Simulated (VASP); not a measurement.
Crystal: CdTe.

```
Cd Te
1.0
     4.93963    0.00000    0.00000
    -2.46981    4.27784    0.00000
     0.00000    0.00000    6.62008
Cd Te
2 2
Cartesian
  0.0000 2.8519 1.6550
  2.4698 1.4259 4.9651
  2.4698 1.4259 1.6550
  0.0000 2.8519 4.9651
```

```yaml
Program: VASP 6.6.1
Task: relaxation of cell and atoms
Functional: PBEsol
Potentials_or_basis: VASP PAW PBE potentials, release 64 (Cd, Te)
Cutoff: 600 eV
k_mesh: 6 × 6 × 4
Occupations: fermi-dirac, width 0.02 eV
Spin: no spin polarisation
```

At the start: pressure -2.1 GPa; volume 34.97 Å³/atom.

Q: How do energy, volume and symmetry change on relaxing?

A: Over 10 steps the energy falls by 14.0 meV/atom and the volume is 32.94 Å³/atom (-5.8 %); space group P6_3/mmc (No. 194, to 0.1 Å) before and after.

The path:
| step | energy change (eV) | largest force (eV/Å) | pressure (GPa) | volume (Å³) |
| --- | --- | --- | --- | --- |
| 1 | 0.0000 | 0.0000 | -2.10 | 139.89 |
| 2 | -0.0488 | 0.0000 | 0.54 | 130.81 |
| 3 | -0.0516 | 0.0000 | -0.01 | 132.43 |
| 4 | -0.0540 | 0.0000 | 0.02 | 132.16 |
| 5 | -0.0555 | 0.0000 | 0.04 | 131.86 |
| 6 | -0.0554 | 0.0000 | 0.09 | 131.25 |
| 7 | -0.0559 | 0.0000 | 0.03 | 131.60 |
| 8 | -0.0559 | 0.0000 | 0.06 | 131.56 |
| 9 | -0.0559 | 0.0000 | 0.04 | 131.58 |
| 10 | -0.0559 | 0.0000 | -0.01 | 131.77 |

Final structure:
```yaml
crystal:
  lattice:
    - [4.87436, 0.00000, 0.00000]
    - [-2.43718, 4.22132, 0.00000]
    - [0.00000, 0.00000, 6.40423]
  atoms:
    - { symbol: Cd, position: [0.33333, 0.66667, 0.25000] }
    - { symbol: Cd, position: [0.66667, 0.33333, 0.75000] }
    - { symbol: Te, position: [0.66667, 0.33333, 0.25000] }
    - { symbol: Te, position: [0.33333, 0.66667, 0.75000] }
```

Caveat: the PAW data sets were made with another functional, which shifts forces and pressure a little.

Time and hardware: the PBEsol cell relaxation behind this (4 atoms in its input) needed 13 min on one MPI rank of Intel Xeon 8259CL. Command: `mpirun -np 1 vasp_std > vasp.out`. The host was shared, so the time is rough.
